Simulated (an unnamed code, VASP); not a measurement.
# Two plane-wave programs on MgSe

The input INCAR:

```
SYSTEM = MgSe
PREC     = Accurate       ! precision mode
ENCUT    = 600            ! plane-wave cutoff, eV
EDIFF    = 1E-6           ! SCF threshold, eV
ISMEAR   = 0              ! smearing method
SIGMA    = 0.1            ! smearing width, eV
LREAL    = .False.        ! projectors in reciprocal space
LASPH    = .True.         ! aspherical terms in the spheres
NELM     = 120            ! most SCF steps
ALGO     = Normal         ! electronic algorithm
ISIF     = 2              ! what is computed and relaxed
LWAVE    = .False.        ! write WAVECAR
LCHARG   = .True.         ! write CHGCAR
GGA      = PE             ! functional
IVDW     = 12             ! dispersion correction
LELF     = .True.         ! ELF
LVHAR    = .True.       
NBANDS   = 11             ! bands
GGA_COMPAT= .False.
```

Contents of KPOINTS:

```
regular mesh
0
Gamma
  4 4 4
  0 0 0
```

POSCAR

```
MgSe
1.0
    0.0000000000      2.9689276942      2.9689276942
    2.9689276942      0.0000000000      2.9689276942
    2.9689276942      2.9689276942      0.0000000000
Mg Se
1 1
Direct
    0.0000000000      0.0000000000      0.0000000000
    0.2500000000      0.2500000000      0.2500000000
```

Input for the unnamed code:

```yaml
crystal:
  lattice:
    - [0.0, 2.9689276942, 2.9689276942]
    - [2.9689276942, 0.0, 2.9689276942]
    - [2.9689276942, 2.9689276942, 0.0]
  atoms:
    - { symbol: Mg, position: [0.0, 0.0, 0.0] }
    - { symbol: Se, position: [0.25, 0.25, 0.25] }
basis:
  ecutwfc: 420
kpoints:
  mp_grid: { grid: [4, 4, 4] }
hamiltonian:
  xc: pbe
  dispersion: d3bj
scf:
  occupations: { method: gaussian, width: 0.1 }
  eigensolver: { kind: davidson, full_accuracy: true }
  max_iter: 76
output:
  forces: true
  stress: true
  eigenvalues: true
```

Alike in both runs: task single point; functional PBE; dispersion D3(BJ); k mesh 4 × 4 × 4; occupations gaussian, width 0.1 eV; no spin polarisation.

|  | VASP | unnamed code |
| --- | --- | --- |
| version | VASP 6.6.1 | unnamed code |
| potentials or method | VASP PAW PBE potentials, release 64 (Mg, Se), cutoff 600 eV | scalar-relativistic, plane waves, PAW |
| valence electrons in the cell | 8 | 26 |

```tsv
	VASP	unnamed code	unnamed code less VASP
gap on the k mesh at the Fermi level (eV)	2.65	2.66	+0.007
least direct gap on the mesh (eV)	2.65	2.66	+0.007
pressure (GPa)	-0.5	-0.5	+0.04
```

VASP's potentials hold 8 valence electrons a cell and the unnamed code's 26, so a difference there can come from the potentials and not from the codes.

The k mesh is coarse, so the values compare programs but aren't converged.

Time and hardware:

|  | unnamed code | VASP |
| --- | --- | --- |
| wall time | 4.3 s | not given |
| run on | 1 thread | 1 core |
| processor | not recorded | Intel Xeon 8259CL |
| launch command | `dft run input.yaml --threads 1 --pin off --max-ram 1331MiB --backend cpu --events-out ev --progress --plain --runs-dir out` | `mpirun -np 1 vasp_std > vasp.out` |

Each time is that of a single run on a host shared with other jobs, which can slow it. A run may also have computed things that aren't shown. The unnamed code was a development build. These times show the scale of the cost.
